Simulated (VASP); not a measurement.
A run of VASP 6.6.1 is set up as follows.

File POSCAR:

```
ZrO2
1.0
    4.6242684501      0.0000000000      0.0000000000
    0.0000000000      4.6242684501      0.0000000000
    0.0000000000      0.0000000000      3.4198820049
Zr O
2 4
Direct
    0.0000000000      0.0000000000      0.0000000000
    0.5000000000      0.5000000000      0.5000000000
    0.6942437747      0.3057562253      0.0000000000
    0.1942437747      0.1942437747      0.5000000000
    0.8057562253      0.8057562253      0.5000000000
    0.3057562253      0.6942437747      0.0000000000
```

INCAR.step1

```
PREC = Accurate
ENCUT = 660
ISMEAR = 0
SIGMA = 0.05
LREAL = False
LASPH = True
NELM = 120
NBANDS = 33
GGA = PE
ALGO = Normal
EDIFF = 1E-5
LWAVE = True
LCHARG = False
GGA_COMPAT = False
```

Contents of INCAR.step2:

```
PREC = Accurate
ENCUT = 660
EDIFF = 1E-6
ISMEAR = 0
SIGMA = 0.05
LREAL = False
LASPH = True
NELM = 120
ALGO = Normal
ISIF = 2
LWAVE = False
LCHARG = False
METAGGA = R2SCAN
LMIXTAU = True
NBANDS = 33
ISTART = 1
GGA_COMPAT = False
```

Contents of KPOINTS:

```
regular mesh
0
Gamma
  6 6 8
```

Potentials or basis: VASP PAW PBE potentials, release 64 (Zr_sv, O).

The run is started by

```sh
$ cat potpaw_PBE.64/Zr_sv/POTCAR potpaw_PBE.64/O/POTCAR > POTCAR
$ cp INCAR.step1 INCAR
$ mpirun -np 1 vasp_std > vasp.out
$ cp INCAR.step2 INCAR
$ mpirun -np 1 vasp_std > vasp.out
```

Q: Predict the largest force.

A: 0.677 eV/Å.

Q: What does it give for the band gap on the k mesh?

A: 4.15 eV.

Stress tensor (GPa, compression positive):
```
18.47  0.00  0.00
 0.00 18.47  0.00
 0.00  0.00 -6.51
```

Caveat: the cell differs from its parent crystal (strain -0.050 along x and y, +0.050 along z); the stress differs along the axes, from -7 to 18 GPa; the PAW data sets were made with another functional, which shifts forces and pressure a little. A k mesh can miss the band edges.

Run time: the r2SCAN single point behind this (6 atoms in its input) took 11 min (wall time) on one MPI rank of virtual AMD Turin. The host was shared with other jobs, which can slow a run.
